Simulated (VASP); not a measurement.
# LiV (Pm-3m) in VASP: relaxation of cell and atoms with PBEsol

Aim: the relaxation of cell and atoms of LiV with PBEsol.

All numbers are computed with VASP 6.6.1; they aren't measurements. Logs are shortened: lines on timing, memory, paths and dates and some standing lists are left out, and cuts for length are marked.

### Step 1. The cell of the first run

The structure is cubic, space group Pm-3m (No. 221). Conventional cell: a = 3.270 Å, b = 3.270 Å, c = 3.270 Å, α = 90.00°, β = 90.00°, γ = 90.00°. Within 3.7 Å of V (site symmetry m-3m) lie 8 Li at 2.83 Å and 6 V at 3.27 Å. Within 3.7 Å of Li (site symmetry m-3m) lie 8 V at 2.83 Å and 6 Li at 3.27 Å.

### Step 2. Relaxation of cell and atoms, PBEsol, collinear spin, ferromagnetic start

Input file INCAR:

```
SYSTEM = LiV
PREC = Accurate
ENCUT = 750
EDIFF = 1E-7
ISMEAR = 0
SIGMA = 0.05
LREAL = .FALSE.
LASPH = .TRUE.
NELM = 200
ALGO = Normal
ISIF = 3
LWAVE = .FALSE.
LCHARG = .FALSE.
ISPIN = 2
MAGMOM = 1.5 0
LORBIT = 11
LMAXMIX = 4
GGA = PS
IBRION = 2
NSW = 80
EDIFFG = -0.03
GGA_COMPAT = .FALSE.
NELMIN = 4
```

Input file KPOINTS:

```
Automatic mesh
0
G
  7 7 7
  0 0 0
```

Input file POSCAR:

```
LiV
1.0
    3.2700000000      0.0000000000      0.0000000000
    0.0000000000      3.2700000000      0.0000000000
    0.0000000000      0.0000000000      3.2700000000
V Li
1 1
Direct
    0.0000000000      0.0000000000      0.0000000000
    0.5000000000      0.5000000000      0.5000000000
```

Potentials or basis: VASP PAW PBE potentials, release 64 (V_sv, Li_sv).

The run is started by

```bash
$ cat potpaw_PBE.64/V_sv/POTCAR potpaw_PBE.64/Li_sv/POTCAR > POTCAR
$ mpirun -np 1 vasp_std > vasp.out
```

OUTCAR:

```text
SYSTEM = LiV
   PREC = Accurate
   ENCUT = 750
   EDIFF = 1E-7
   ISMEAR = 0
   LREAL = .FALSE.
   LASPH = .TRUE.
   NELM = 200
   ISIF = 3
   ISPIN = 2
   LORBIT = 11
   GGA = PS
   IBRION = 2
   NSW = 80
   EDIFFG = -0.03
   NELMIN = 4

 ion  position               nearest neighbor table
   1  0.000  0.000  0.000-
   2  0.500  0.500  0.500-

  LATTYP: Found a simple cubic cell.
 ALAT       =     3.2700000000

  Lattice vectors:

 A1 = (   3.2700000000,   0.0000000000,   0.0000000000)
 A2 = (   0.0000000000,   3.2700000000,   0.0000000000)
 A3 = (   0.0000000000,   0.0000000000,   3.2700000000)

Analysis of symmetry for initial positions (statically):
=====================================================================
 Subroutine PRICEL returns:
 Original cell was already a primitive cell.

 Routine SETGRP: Setting up the symmetry group for a
 simple cubic supercell.

 Subroutine GETGRP returns: Found 48 space group operations
 (whereof 48 operations were pure point group operations)
 out of a pool of 48 trial point group operations.

The static configuration has the point symmetry O_h .

Analysis of symmetry for dynamics (positions and initial velocities):
=====================================================================
 Subroutine PRICEL returns:
 Original cell was already a primitive cell.

 Routine SETGRP: Setting up the symmetry group for a
 simple cubic supercell.

 Subroutine GETGRP returns: Found 48 space group operations
 (whereof 48 operations were pure point group operations)
 out of a pool of 48 trial point group operations.

The dynamic configuration has the point symmetry O_h .

Analysis of structural, dynamic, and magnetic symmetry:
=====================================================================
 Subroutine PRICEL returns:
 Original cell was already a primitive cell.

 Routine SETGRP: Setting up the symmetry group for a
 simple cubic supercell.

 Subroutine GETGRP returns: Found 48 space group operations
 (whereof 48 operations were pure point group operations)
 out of a pool of 48 trial point group operations.

The overall configuration has the point symmetry O_h .

 Subroutine INISYM returns: Found 48 space group operations
 (whereof 48 operations are pure point group operations),
 and found     1 'primitive' translations

----------------------------------------------------------------------------------------

                                     Primitive cell

  volume of cell :      34.9658

  direct lattice vectors                    reciprocal lattice vectors
     3.270000000  0.000000000  0.000000000     0.305810398  0.000000000  0.000000000
     0.000000000  3.270000000  0.000000000     0.000000000  0.305810398  0.000000000
     0.000000000  0.000000000  3.270000000     0.000000000  0.000000000  0.305810398

  length of vectors
     3.270000000  3.270000000  3.270000000     0.305810398  0.305810398  0.305810398

  position of ions in fractional coordinates (direct lattice)
     0.000000000  0.000000000  0.000000000
     0.500000000  0.500000000  0.500000000

  ion indices of the primitive-cell ions
   primitive index   ion index
                 1           1
                 2           2

----------------------------------------------------------------------------------------

 KPOINTS: Automatic mesh

Automatic generation of k-mesh.
 Grid dimensions read from file:
 generate k-points for:    7    7    7

 Generating k-lattice:

  Cartesian coordinates                     Fractional coordinates (reciprocal lattice)
     0.043687200  0.000000000  0.000000000     0.142857143  0.000000000  0.000000000
     0.000000000  0.043687200  0.000000000     0.000000000  0.142857143  0.000000000
     0.000000000  0.000000000  0.043687200     0.000000000  0.000000000  0.142857143

  Length of vectors
     0.043687200  0.043687200  0.043687200

  Shift w.r.t. Gamma in fractional coordinates (k-lattice)
     0.000000000  0.000000000  0.000000000

 Subroutine IBZKPT returns following result:
 ===========================================

 Found     20 irreducible k-points:

 Following reciprocal coordinates:
            Coordinates               Weight
  0.000000  0.000000  0.000000      1.000000
  0.142857  0.000000  0.000000      6.000000
  0.285714  0.000000  0.000000      6.000000
  0.428571  0.000000  0.000000      6.000000
  0.142857  0.142857  0.000000     12.000000
  0.285714  0.142857  0.000000     24.000000
[... 12 lines left out ...]
  0.428571  0.428571  0.285714     24.000000
  0.428571  0.428571  0.428571      8.000000
   k-points           NKPTS =     20   k-points in BZ     NKDIM =     20   number of bands    NBANDS=     13
   number of dos      NEDOS =    301   number of ions     NIONS =      2
   total plane-waves  NPLWV =  27000
   dimension x,y,z NGX =    30 NGY =   30 NGZ =   30
   dimension x,y,z NGXF=    60 NGYF=   60 NGZF=   60
   ions per type =               1   1
   NGX,Y,Z   is equivalent  to a cutoff of  15.25, 15.25, 15.25 a.u.
   NGXF,Y,Z  is equivalent  to a cutoff of  30.50, 30.50, 30.50 a.u.
 SYSTEM =  LiV
   PREC   = accura    normal or accurate (medium, high low for compatibility)
   ISTART =      0    job   : 0-new  1-cont  2-samecut
   ICHARG =      2    charge: 1-file 2-atom 10-const
   ISPIN  =      2    spin polarized calculation?
   LNONCOLLINEAR =      F non collinear calculations
   LSORBIT =      F    spin-orbit coupling
   LASPH  =      T    aspherical Exc in radial PAW
   ENCUT  =  750.0 eV  55.12 Ry    7.42 a.u.   7.30  7.30  7.30*2*pi/ulx,y,z
   NELM   =    200;   NELMIN=  4; NELMDL= -5     # of ELM steps
   EDIFF  = 0.1E-06   stopping-criterion for ELM
   LREAL  =      F    real-space projection
   EDIFFG = -.3E-01   stopping-criterion for IOM
   NSW    =     80    number of steps for IOM
   IBRION =      2    ionic relax: 0-MD 1-quasi-New 2-CG
   NFREE  =      1    steps in history (QN), initial steepest desc. (CG)
   ISIF   =      3    stress and relaxation
   ISYM   =      2    0-nonsym 1-usesym 2-fastsym
   POTIM  = 0.5000    time-step for ionic-motion
   TEBEG  =    0.0;   TEEND  =   0.0 temperature during run
   PSTRESS=    0.0 pullay stress
   NELECT =      16.0000    total number of electrons
   NUPDOWN=      -1.0000    fix difference up-down
   EMIN   =  10.00;   EMAX   =-10.00  energy-range for DOS
   EFERMI =   0.00;   METHOD = LEGACY
   ISMEAR =     0;   SIGMA  =   0.05  broadening in eV -4-tet -1-fermi 0-gaus
   EFERMI_NEDOS =   21; number of points for ismear=-14 and -15
   IALGO  =     38    algorithm
   IMIX   =      4    mixing-type and parameters
     AMIX     =   0.40;   BMIX     =  1.00
     AMIX_MAG =   1.60;   BMIX_MAG =  1.00
  volume/ion in A,a.u.               =      17.48       117.98
  Fermi-wavevector in a.u.,A,eV,Ry     =   1.261538  2.383962 21.653381  1.591479
  Thomas-Fermi vector in A             =   2.394992
   LORBIT       =     11    0 simple, 1 ext, 2 COOP (PROOUT), +10 PAW based schemes
   GGA     = PS    functional components
   LHFCALC =     F    Hartree Fock is set to
   AEXX    =    0.0000 exact exchange contribution
   IVDW    =     0    specifies the selected vdW correction
   LEPSILON=     F    determine dielectric tensor
   LRPA    =     F    only Hartree local field effects (RPA)
 conjugate gradient relaxation of ions
 spin polarized calculation
 Gauss-broadening in eV      SIGMA  =   0.05
  energy-cutoff  :      750.00
  volume of cell :       34.97
 maximum number of plane-waves:      1647
 NGX is ok and might be reduce to    30

--------------------------------------- Ionic step        1  -------------------------------------------

 number of electron      16.0000005 magnetization      -0.0018266

 number of electron      16.0000005 magnetization       0.0000031

 Free energy of the ion-electron system (eV)
  ---------------------------------------------------
  ext. energy  EPLUGINS =         0.00000000
  ---------------------------------------------------
  free energy    TOTEN  =        -9.32862536 eV

  energy without entropy =       -9.32602136  energy(sigma->0) =       -9.32732336

 E-fermi :   3.6050     XC(G=0):  -9.6912

 val. band max:        3.6045773277   @ k =   0.4286   0.4286   0.1429
 cond. band min:       3.6870512608   @ k =   0.4286   0.2857   0.1429
 fundamental gap:      0.0824739331
 Fermi energy:         3.6049765398

 spin component 1

 k-point     1 :       0.0000    0.0000    0.0000
  band No.  band energies     occupation
      1     -60.5786      1.00000
      2     -40.4597      1.00000
      3     -34.4709      1.00000
      4     -34.4709      1.00000
      5     -34.4709      1.00000
      6      -1.1507      1.00000
      7       2.8290      1.00000
      8       2.8290      1.00000
      9       4.6872      0.00000
     10       4.6872      0.00000
     11       4.6872      0.00000
     12      10.6665      0.00000
     13      10.6665      0.00000
[... 730 lines left out ...]
  FREE ENERGIE OF THE ION-ELECTRON SYSTEM (eV)
  ---------------------------------------------------
  free  energy   TOTEN  =        -9.8888974462 eV

  energy  without entropy=       -9.8867979126  energy(sigma->0) =       -9.88784768

--------------------------------------- Ionic step        4  -------------------------------------------

 number of electron      16.0000003 magnetization      -0.0000000

 number of electron      16.0000003 magnetization       0.0000000

 Free energy of the ion-electron system (eV)
  ---------------------------------------------------
  ext. energy  EPLUGINS =         0.00000000
  ---------------------------------------------------
  free energy    TOTEN  =        -9.88978080 eV

  energy without entropy =       -9.88768276  energy(sigma->0) =       -9.88873178

 E-fermi :   6.0373     XC(G=0): -11.0814

 val. band max:        6.0371376346   @ k =   0.4286   0.4286   0.1429
 cond. band min:       6.1356758805   @ k =   0.4286   0.1429   0.1429
 fundamental gap:      0.0985382459
 Fermi energy:         6.0373088277

 spin component 1

 k-point     1 :       0.0000    0.0000    0.0000
  band No.  band energies     occupation
      1     -57.8306      1.00000
      2     -37.5661      1.00000
      3     -31.6702      1.00000
      4     -31.6702      1.00000
      5     -31.6702      1.00000
      6       0.6897      1.00000
      7       4.8119      1.00000
      8       4.8119      1.00000
      9       7.7608      0.00000
     10       7.7608      0.00000
     11       7.7608      0.00000
     12      14.7328      0.00000
     13      14.7328      0.00000
[... 647 lines left out ...]
 POSITION                                       TOTAL-FORCE (eV/Angst)
 -----------------------------------------------------------------------------------
      0.00000      0.00000      0.00000         0.000000      0.000000      0.000000
      1.46746      1.46746      1.46746        -0.000000      0.000000      0.000000
 -----------------------------------------------------------------------------------
    total drift:                                0.000000      0.000000      0.000000

  FREE ENERGIE OF THE ION-ELECTRON SYSTEM (eV)
  ---------------------------------------------------
  free  energy   TOTEN  =        -9.8897807958 eV

  energy  without entropy=       -9.8876827577  energy(sigma->0) =       -9.88873178

 reached required accuracy - stopping structural energy minimisation

 total charge

# of ion       s       p       d       tot
------------------------------------------
    1        2.311   6.139   2.961  11.410
    2        2.077   0.152   0.000   2.229
--------------------------------------------------
tot          4.387   6.291   2.961  13.639

 magnetization (x)

# of ion       s       p       d       tot
------------------------------------------
    1        0.000   0.000   0.000   0.000
    2        0.000  -0.000   0.000  -0.000
--------------------------------------------------
tot          0.000  -0.000   0.000   0.000
```

It took 1.9 min on 1 thread of Intel Xeon (Emerald Rapids), shared host; peak memory 0.21 GiB.

Results:

```
Free energy                                           : -9.8898 eV
Relaxed volume                                        : 12.64 Å³/atom
Relaxed cell                                          : a = 2.935 Å, b = 2.935 Å, c = 2.935 Å, α = 90.00°, β = 90.00°, γ = 90.00°
Space group after relaxing (to 0.1 Å)                 : Pm-3m (No. 221)
Energy gained by relaxing                             : 280.6 meV/atom
Ionic steps                                           : 4
Pressure after relaxing                               : 0.1 GPa
Band gap on the k mesh                                : zero (filled and empty bands overlap)
Net moment                                            : 0.00 μB per cell
Valence electrons inside the program's atomic spheres : V 11.41; Li 2.23
```

Step by step:
| step | energy change (eV) | largest force (eV/Å) | pressure (GPa) | volume (Å³) |
| --- | --- | --- | --- | --- |
| 1 | 0.0000 | 0.0000 | -14.25 | 34.97 |
| 2 | -0.5114 | 0.0000 | -6.25 | 27.67 |
| 3 | -0.5603 | 0.0000 | -0.96 | 25.61 |
| 4 | -0.5612 | 0.0000 | 0.11 | 25.28 |

Final structure:
```
V Li
1.0
     2.93492    0.00000    0.00000
     0.00000    2.93492    0.00000
     0.00000    0.00000    2.93492
V Li
1 1
Direct
  0.00000 0.00000 0.00000
  0.50000 0.50000 0.50000
```

Caveat: the volume moved by over 15 % at a fixed basis, so the end points are rough; the moments typed at the start vanished in this run; the PAW data sets were made with another functional, which shifts forces and pressure a little.

The gap in the log of VASP goes by the Fermi energy; the results here count the filled bands.